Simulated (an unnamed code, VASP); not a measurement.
One calculation of ReAu2, two programs

Contents of POSCAR:

```
ReAu2
1.0
    3.2170500000      0.0000000000      0.0000000000
   -1.6085250000      2.7860530000      0.0000000000
    0.0000000000      0.0000000000      5.2436810000
Au Re
2 1
Direct
    0.3333300000      0.6666700000      0.2610000000
    0.6666700000      0.3333300000      0.7960000000
    0.0000000000      0.0000000000      0.0280000000
```

File INCAR.step1:

```
PREC = Accurate
ENCUT = 520
ISMEAR = -1
SIGMA = 0.1
LREAL = False
LASPH = True
NELM = 100
NBANDS = 22
GGA = PE
ALGO = Normal
EDIFF = 1E-4
LWAVE = True
LCHARG = False
```

The input INCAR.step2:

```
PREC = Accurate
ENCUT = 520
EDIFF = 1E-7
ISMEAR = -1
SIGMA = 0.1
LREAL = False
LASPH = True
NELM = 100
ALGO = Normal
ISIF = 2
LWAVE = False
LCHARG = True
METAGGA = R2SCAN
LMIXTAU = True
LELF = True
LVHAR = True
NBANDS = 22
ISTART = 1
```

File KPOINTS:

```
regular mesh
0
Gamma
  6 6 4
```

Input for the unnamed code:

```yaml
crystal:
  lattice:
    - [3.21705, 0.0, 0.0]
    - [-1.608525, 2.786053, 0.0]
    - [0.0, 0.0, 5.243681]
  atoms:
    - { symbol: Au, position: [0.33333, 0.66667, 0.261] }
    - { symbol: Au, position: [0.66667, 0.33333, 0.796] }
    - { symbol: Re, position: [0.0, 0.0, 0.028] }
  symmetry: { tolerance: 0.0003 }
kpoints:
  mp_grid: { grid: [6, 6, 4], shift: [0, 0, 0] }
magnetization:
  spin_polarized: false
scf:
  occupations: { method: fermi_dirac }
hamiltonian:
  pseudopotentials: { kind: paw }
  xc: r2scan
basis:
  ecutwfc: 500
output:
  forces: true
  stress: true
  eigenvalues: true
```

Alike in both runs: task single point; functional r2SCAN; k mesh 6 × 6 × 4; no spin polarisation.

```csv
,VASP,unnamed code
version,VASP 6.6.1,unnamed code
potentials or method,"VASP PAW PBE potentials, release 64 (Au, Re)",PAW plane waves
plane-wave cutoff (eV),520,500
occupations,"fermi-dirac, width 0.1 eV",fermi-dirac
valence electrons in the cell,29,53
```

|  | VASP | unnamed code | unnamed code less VASP |
| --- | --- | --- | --- |
| gap on the k mesh at the Fermi level (eV) | none | none | - |
| rms of the force components (eV/Å) | 6.903 | 7.003 | +0.1007 |

VASP's potentials were made for PBE, not for r2SCAN. Atom by atom the forces differ by 0.101 eV/Å (rms over components). A gap of «none» marks a metal or a gap that the smearing closes. VASP's potentials hold 29 valence electrons a cell and the unnamed code's 53, so a difference there can come from the potentials and not from the codes. The unnamed code's warnings: near symmetry operation missed by atoms, structure snapped to symmetry.

The k mesh is coarse, so the values compare programs but aren't converged. Neither program's run includes spin-orbit coupling.

How long it took:

|  | unnamed code | VASP |
| --- | --- | --- |
| wall time | 5.1 s | not given |
| run on | 1 thread | 1 core |
| processor | Intel Xeon Platinum 8488C (Sapphire Rapids) | AMD EPYC 9R45 (Zen 5) |
| launch command | `dft run input.yaml --threads 1 --pin off --max-ram 2560MiB --backend cpu --events-out ev --progress --plain --runs-dir out` | `mpirun -np 1 vasp_std > vasp.out` |

Each time is that of a single run on a host shared with other jobs, which can slow it. A run may also have computed things that aren't shown. The unnamed code was a development build.
